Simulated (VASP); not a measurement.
# KZnI3 in VASP: notebook

The runs below take KZnI3 through single point, with r2SCAN, PBE.

All numbers are computed with VASP 6.6.1; they aren't measurements. Logs are shortened: lines on timing, memory, paths and dates and some standing lists are left out, and cuts for length are marked.

### 1 The cell of the first run

It takes space group P4mm (No. 99, tetragonal). The conventional cell has a = 5.498 Å, b = 5.498 Å, c = 7.129 Å, α = 90.00°, β = 90.00°, γ = 90.00°. Within 4.9 Å of K (site symmetry 4mm) lie 8 I at 3.70 to 4.00 Å and 4 Zn at 4.22 Å. Zn (site symmetry 4mm) has 5 I at 2.60 to 2.87 Å within 3.4 Å. I (site symmetry 4mm) has 1 Zn at 2.60 Å within 3.4 Å. Within 3.9 Å of I (site symmetry 2mm) lie 2 Zn at 2.87 Å and 2 K at 3.70 Å and 4 I at 3.89 Å.

### 2 Single point, r2SCAN

File POSCAR:

```
KZnI3
1.0
    5.4984088920      0.0000000000      0.0000000000
    0.0000000000      5.4984088920      0.0000000000
    0.0000000000      0.0000000000      7.1290190594
K Zn I
1 1 3
Direct
    0.0000000000      0.0000000000     -0.0733725923
    0.5000000000      0.5000000000      0.6962370893
    0.5000000000      0.5000000000      0.0604891755
    0.0000000000      0.5000000000      0.5792731788
    0.5000000000      0.0000000000      0.5792731788
```

File INCAR.step1:

```
PREC = Accurate
ENCUT = 520
ISMEAR = 0
SIGMA = 0.1
LREAL = F
LASPH = T
NELM = 100
NBANDS = 29
GGA = PE
ALGO = Normal
EDIFF = 1E-4
LWAVE = T
LCHARG = F
```

File INCAR.step2:

```
PREC = Accurate
ENCUT = 520
EDIFF = 1E-6
ISMEAR = 0
SIGMA = 0.1
LREAL = F
LASPH = T
NELM = 100
ALGO = Normal
ISIF = 2
LWAVE = F
LCHARG = T
METAGGA = R2SCAN
LMIXTAU = T
LELF = T
LVHAR = T
NBANDS = 29
ISTART = 1
```

File KPOINTS:

```
regular mesh
0
Gamma
  6 6 6
```

Potentials or basis: VASP PAW PBE potentials, release 64 (K_sv, Zn, I).

Started as:

```
> cat potpaw_PBE.64/K_sv/POTCAR potpaw_PBE.64/Zn/POTCAR potpaw_PBE.64/I/POTCAR > POTCAR
> cp INCAR.step1 INCAR
> mpirun -np 1 vasp_std > vasp.out
> cp INCAR.step2 INCAR
> mpirun -np 1 vasp_std > vasp.out
```

OUTCAR:

```text
PREC = Accurate
   ENCUT = 520
   EDIFF = 1E-6
   ISMEAR = 0
   LREAL = F
   LASPH = T
   NELM = 100
   ISIF = 2
   METAGGA = R2SCAN
   ISTART = 1

 ion  position               nearest neighbor table
   1  0.000  0.000  0.927-
   2  0.500  0.500  0.696-   3 2.60   4 2.87   5 2.87   5 2.87   4 2.87
   3  0.500  0.500  0.060-   2 2.60
   4  0.000  0.500  0.579-   2 2.87   2 2.87
   5  0.500  0.000  0.579-   2 2.87   2 2.87

  LATTYP: Found a simple tetragonal cell.
 ALAT       =     5.4984088920
 C/A-ratio  =     1.2965603685

  Lattice vectors:

 A1 = (   5.4984088920,   0.0000000000,   0.0000000000)
 A2 = (   0.0000000000,   5.4984088920,   0.0000000000)
 A3 = (   0.0000000000,   0.0000000000,   7.1290190594)

Analysis of symmetry for initial positions (statically):
=====================================================================
 Subroutine PRICEL returns:
 Original cell was already a primitive cell.

 Routine SETGRP: Setting up the symmetry group for a
 simple tetragonal supercell.

 Subroutine GETGRP returns: Found  8 space group operations
 (whereof  8 operations were pure point group operations)
 out of a pool of 16 trial point group operations.

The static configuration has the point symmetry C_4v.

Analysis of symmetry for dynamics (positions and initial velocities):
=====================================================================
 Subroutine PRICEL returns:
 Original cell was already a primitive cell.

 Routine SETGRP: Setting up the symmetry group for a
 simple tetragonal supercell.

 Subroutine GETGRP returns: Found  8 space group operations
 (whereof  8 operations were pure point group operations)
 out of a pool of 16 trial point group operations.

The dynamic configuration has the point symmetry C_4v.

 Subroutine INISYM returns: Found  8 space group operations
 (whereof  8 operations are pure point group operations),
 and found     1 'primitive' translations

----------------------------------------------------------------------------------------

                                     Primitive cell

  volume of cell :     215.5281

  direct lattice vectors                    reciprocal lattice vectors
     5.498408892  0.000000000  0.000000000     0.181870796  0.000000000  0.000000000
     0.000000000  5.498408892  0.000000000     0.000000000  0.181870796  0.000000000
     0.000000000  0.000000000  7.129019059     0.000000000  0.000000000  0.140271753

  length of vectors
     5.498408892  5.498408892  7.129019059     0.181870796  0.181870796  0.140271753

  position of ions in fractional coordinates (direct lattice)
     0.000000000  0.000000000  0.926627408
     0.500000000  0.500000000  0.696237089
     0.500000000  0.500000000  0.060489176
     0.000000000  0.500000000  0.579273179
     0.500000000  0.000000000  0.579273179

  ion indices of the primitive-cell ions
   primitive index   ion index
                 1           1
                 2           2
                 3           3
                 4           4
                 5           5

----------------------------------------------------------------------------------------

 KPOINTS: regular mesh

Automatic generation of k-mesh.
 Grid dimensions read from file:
 generate k-points for:    6    6    6

 Generating k-lattice:

  Cartesian coordinates                     Fractional coordinates (reciprocal lattice)
     0.030311799  0.000000000  0.000000000     0.166666667  0.000000000  0.000000000
     0.000000000  0.030311799  0.000000000     0.000000000  0.166666667  0.000000000
     0.000000000  0.000000000  0.023378625     0.000000000  0.000000000  0.166666667

  Length of vectors
     0.030311799  0.030311799  0.023378625

  Shift w.r.t. Gamma in fractional coordinates (k-lattice)
     0.000000000  0.000000000  0.000000000

 Subroutine IBZKPT returns following result:
 ===========================================

 Found     40 irreducible k-points:

 Following reciprocal coordinates:
            Coordinates               Weight
  0.000000  0.000000  0.000000      1.000000
  0.166667  0.000000  0.000000      4.000000
  0.333333  0.000000  0.000000      4.000000
  0.500000  0.000000  0.000000      2.000000
  0.166667  0.166667  0.000000      4.000000
  0.333333  0.166667  0.000000      8.000000
[... 16 lines left out ...]
  0.333333  0.000000  0.333333      8.000000
  0.500000  0.000000  0.333333      4.000000
 [... further k-points ...]
   k-points           NKPTS =     40   k-points in BZ     NKDIM =     40   number of bands    NBANDS=     29
   number of dos      NEDOS =    301   number of ions     NIONS =      5
   total plane-waves  NPLWV =  95256
   dimension x,y,z NGX =    42 NGY =   42 NGZ =   54
   dimension x,y,z NGXF=    84 NGYF=   84 NGZF=  108
   ions per type =               1   1   3
   NGX,Y,Z   is equivalent  to a cutoff of  12.70, 12.70, 12.59 a.u.
   NGXF,Y,Z  is equivalent  to a cutoff of  25.40, 25.40, 25.19 a.u.
 SYSTEM =  unknown system
   PREC   = accura    normal or accurate (medium, high low for compatibility)
   ISTART =      1    job   : 0-new  1-cont  2-samecut
   ICHARG =      0    charge: 1-file 2-atom 10-const
   ISPIN  =      1    spin polarized calculation?
   LNONCOLLINEAR =      F non collinear calculations
   LSORBIT =      F    spin-orbit coupling
   LASPH  =      T    aspherical Exc in radial PAW
   ENCUT  =  520.0 eV  38.22 Ry    6.18 a.u.  10.22 10.22 13.26*2*pi/ulx,y,z
   NELM   =    100;   NELMIN=  2; NELMDL=  0     # of ELM steps
   EDIFF  = 0.1E-05   stopping-criterion for ELM
   LREAL  =      F    real-space projection
   EDIFFG = 0.1E-04   stopping-criterion for IOM
   NSW    =      0    number of steps for IOM
   IBRION =     -1    ionic relax: 0-MD 1-quasi-New 2-CG
   NFREE  =      0    steps in history (QN), initial steepest desc. (CG)
   ISIF   =      2    stress and relaxation
   ISYM   =      2    0-nonsym 1-usesym 2-fastsym
   POTIM  = 0.5000    time-step for ionic-motion
   TEBEG  =    0.0;   TEEND  =   0.0 temperature during run
   PSTRESS=    0.0 pullay stress
   NELECT =      42.0000    total number of electrons
   NUPDOWN=      -1.0000    fix difference up-down
   EMIN   =  10.00;   EMAX   =-10.00  energy-range for DOS
   EFERMI =   0.00;   METHOD = LEGACY
   ISMEAR =     0;   SIGMA  =   0.10  broadening in eV -4-tet -1-fermi 0-gaus
   EFERMI_NEDOS =   21; number of points for ismear=-14 and -15
   IALGO  =     38    algorithm
   IMIX   =      4    mixing-type and parameters
     AMIX     =   0.40;   BMIX     =  1.00
     AMIX_MAG =   1.60;   BMIX_MAG =  1.00
  volume/ion in A,a.u.               =      43.11       290.89
  Fermi-wavevector in a.u.,A,eV,Ry     =   0.949125  1.793586 12.256643  0.900838
  Thomas-Fermi vector in A             =   2.077378
   LORBIT       =      0    0 simple, 1 ext, 2 COOP (PROOUT), +10 PAW based schemes
   METAGGA = R2SCAN    functional components
   LHFCALC =     F    Hartree Fock is set to
   AEXX    =    0.0000 exact exchange contribution
   IVDW    =     0    specifies the selected vdW correction
   LEPSILON=     F    determine dielectric tensor
   LRPA    =     F    only Hartree local field effects (RPA)
 non-spin polarized calculation
 Gauss-broadening in eV      SIGMA  =   0.10
  energy-cutoff  :      520.00
  volume of cell :      215.53
 maximum number of plane-waves:      5856
 NGX is ok and might be reduce to    42

 number of electron      41.9999990 magnetization

 Free energy of the ion-electron system (eV)
  ---------------------------------------------------
  ext. energy  EPLUGINS =         0.00000000
  ---------------------------------------------------
  free energy    TOTEN  =       -93.30980094 eV

  energy without entropy =      -93.30915076  energy(sigma->0) =      -93.30947585

 E-fermi :   0.9346     XC(G=0):  -7.6195

 val. band max:        0.8197295567   @ k =   0.5000   0.5000   0.5000
 cond. band min:       0.9715867811   @ k =   0.0000   0.0000   0.0000
 fundamental gap:      0.1518572243
 Fermi energy:         0.9345994475

 k-point     1 :       0.0000    0.0000    0.0000
  band No.  band energies     occupation
      1     -30.5947      2.00000
      2     -13.3142      2.00000
      3     -13.2961      2.00000
      4     -13.2961      2.00000
      5     -12.0033      2.00000
      6     -11.5013      2.00000
[... 21 lines left out ...]
     28       6.8063      0.00000
     29       7.8434      0.00000

 k-point     2 :       0.1667    0.0000    0.0000
  band No.  band energies     occupation
      1     -30.5947      2.00000
      2     -13.3132      2.00000
      3     -13.3015      2.00000
      4     -13.2958      2.00000
      5     -11.9452      2.00000
      6     -11.4957      2.00000
[... 21 lines left out ...]
     28       7.1363      0.00000
     29       7.9665      0.00000

 k-point     3 :       0.3333    0.0000    0.0000
  band No.  band energies     occupation
      1     -30.5946      2.00000
      2     -13.3196      2.00000
      3     -13.3038      2.00000
      4     -13.2952      2.00000
      5     -11.7988      2.00000
      6     -11.4768      2.00000
[... 21 lines left out ...]
     28       7.7946      0.00000
     29       7.8756      0.00000

 k-point     4 :       0.5000    0.0000    0.0000
  band No.  band energies     occupation
      1     -30.5946      2.00000
      2     -13.3253      2.00000
      3     -13.3022      2.00000
      4     -13.2948      2.00000
      5     -11.6928      2.00000
      6     -11.4181      2.00000
[... 21 lines left out ...]
     28       7.6349      0.00000
     29       7.6468      0.00000

 k-point     5 :       0.1667    0.1667    0.0000
  band No.  band energies     occupation
      1     -30.5947      2.00000
      2     -13.3130      2.00000
      3     -13.3004      2.00000
      4     -13.3001      2.00000
      5     -11.8923      2.00000
      6     -11.4911      2.00000
[... 21 lines left out ...]
     28       7.4295      0.00000
     29       7.9477      0.00000
[... 510 lines left out ...]
     28       6.8327      0.00000
     29       6.9031      0.00000

 k-point    22 :       0.1667    0.0000    0.3333
  band No.  band energies     occupation
      1     -30.5947      2.00000
      2     -13.3143      2.00000
      3     -13.3016      2.00000
      4     -13.2958      2.00000
      5     -11.8950      2.00000
      6     -11.5509      2.00000
[... 21 lines left out ...]
     28       7.2077      0.00000
     29       7.2481      0.00000

 k-point    23 :       0.3333    0.0000    0.3333
  band No.  band energies     occupation
      1     -30.5946      2.00000
      2     -13.3189      2.00000
      3     -13.3046      2.00000
      4     -13.2951      2.00000
      5     -11.7490      2.00000
      6     -11.5264      2.00000
[... 21 lines left out ...]
     28       7.5681      0.00000
     29       7.5836      0.00000

 k-point    24 :       0.5000    0.0000    0.3333
  band No.  band energies     occupation
      1     -30.5946      2.00000
      2     -13.3244      2.00000
      3     -13.3029      2.00000
      4     -13.2948      2.00000
      5     -11.6485      2.00000
      6     -11.4322      2.00000
[... 21 lines left out ...]
     28       7.1493      0.00000
     29       7.5539      0.00000

 [... further k-points ...]
[... 5 lines left out ...]
  --------------------------------------------------------------------------------------
  -------------------------------------------------------------------------------------
  Total       -0.6845978     -0.6845978     -0.9938407      0.0000000      0.0000000      0.0000000
  in kB       -5.0891150     -5.0891150     -7.3879429      0.0000000      0.0000000      0.0000000
  external PRESSURE =      -5.8553909 kB  Pullay stress =       0.0000000 kB

 VOLUME and BASIS-vectors are now :
 -----------------------------------------------------------------------------
  energy-cutoff  :      520.00
  volume of cell :      215.53
      direct lattice vectors                 reciprocal lattice vectors
     5.498408892  0.000000000  0.000000000     0.181870796  0.000000000  0.000000000
     0.000000000  5.498408892  0.000000000     0.000000000  0.181870796  0.000000000
     0.000000000  0.000000000  7.129019059     0.000000000  0.000000000  0.140271753

 POSITION                                       TOTAL-FORCE (eV/Angst)
 -----------------------------------------------------------------------------------
      0.00000      0.00000      6.60594         0.000000      0.000000     -0.014652
      2.74920      2.74920      4.96349         0.000000      0.000000      0.023440
      2.74920      2.74920      0.43123         0.000000     -0.000000     -0.138041
      0.00000      2.74920      4.12965         0.000000      0.000000      0.064626
      2.74920      0.00000      4.12965        -0.000000      0.000000      0.064626
 -----------------------------------------------------------------------------------
    total drift:                                0.000000     -0.000000     -0.012674

  FREE ENERGIE OF THE ION-ELECTRON SYSTEM (eV)
  ---------------------------------------------------
  free  energy   TOTEN  =       -93.3098009381 eV

  energy  without entropy=      -93.3091507559  energy(sigma->0) =      -93.30947585
```

Run time: 6.1 min. Hardware: 1 thread of Intel Xeon 6975P-C (Granite Rapids), shared host; peak memory 0.5 GiB.

What came out:

| Quantity | Value |
| --- | --- |
| Free energy | -93.3098 eV |
| Pressure | -0.6 GPa |
| Largest force | 0.138 eV/Å |
| Band gap on the k mesh | 0.15 eV (least direct gap 0.89 eV) |

Forces on the atoms (eV/Å):
```
K    0.000  0.000 -0.015
Zn   0.000  0.000  0.023
I    0.000  0.000 -0.138
I    0.000  0.000  0.065
I    0.000  0.000  0.065
```

Stress tensor (GPa, compression positive):
```
-0.51  0.00  0.00
 0.00 -0.51  0.00
 0.00  0.00 -0.74
```

Caveat: semilocal functionals underestimate gaps, and a narrow one can read as zero; the PAW data sets were made with another functional, which shifts forces and pressure a little; spin-orbit coupling is left out, which moves the levels of the heavy elements. A k mesh can miss the band edges.

(Part 1 of 2 ends here.)
